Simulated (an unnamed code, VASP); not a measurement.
**CsAg2 in VASP and in the unnamed code**

```xyz
6
Lattice="5.7593 0.0000 0.0000 0.0000 5.7593 0.0000 0.0000 0.0000 5.7593" Properties=species:S:1:pos:R:3 pbc="T T T"
Cs    0.0000    0.0000    0.0000
Cs    2.8796    2.8796    2.8796
Ag    1.4398    1.4398    1.4398
Ag    1.4398    4.3195    4.3195
Ag    4.3195    4.3195    1.4398
Ag    4.3195    1.4398    4.3195
```

Alike in both runs: task relaxation of cell and atoms; functional PBE; k mesh 4 × 4 × 4; occupations gaussian, width 0.1 eV; no spin polarisation.

|  | VASP | unnamed code |
| --- | --- | --- |
| version | VASP 6.6.1 | unnamed code |
| potentials or method | VASP PAW PBE potentials, release 64 (Cs_sv, Ag), cutoff 600 eV | scalar-relativistic, plane waves, PAW |
| valence electrons in the cell | 62 | 94 |

```csv
,VASP,unnamed code,unnamed code less VASP
"gap on the k mesh at the Fermi level, each at its own relaxed structure (eV)",none,none,-
relaxed volume (Å³/atom),86.84,79.32,-7.520
relaxed cell length with the largest relative difference (Å),8.047,7.807,-0.2393
```

A gap of «none» marks a metal or a gap that the smearing closes. One of these differences is far larger than is usual between the two programs; its cause wasn't traced. VASP's potentials hold 62 valence electrons a cell and the unnamed code's 94, so a difference there can come from the potentials and not from the codes.

Neither program's run includes spin-orbit coupling. Noted on VASP's run: the volume moved by over 15 %.

How long it took:

- unnamed code: 155 s of wall time on 1 thread of an Arm Neoverse V1, started by `dft run input.yaml --threads 1 --pin off --max-ram 2560MiB --backend cpu --events-out ev --progress --plain --runs-dir out`.

Each time is that of a single run on a shared host, so it is rough. The unnamed code's time covers its whole relaxation, of 11 steps. The unnamed code was a development build. These times show the scale of the cost.
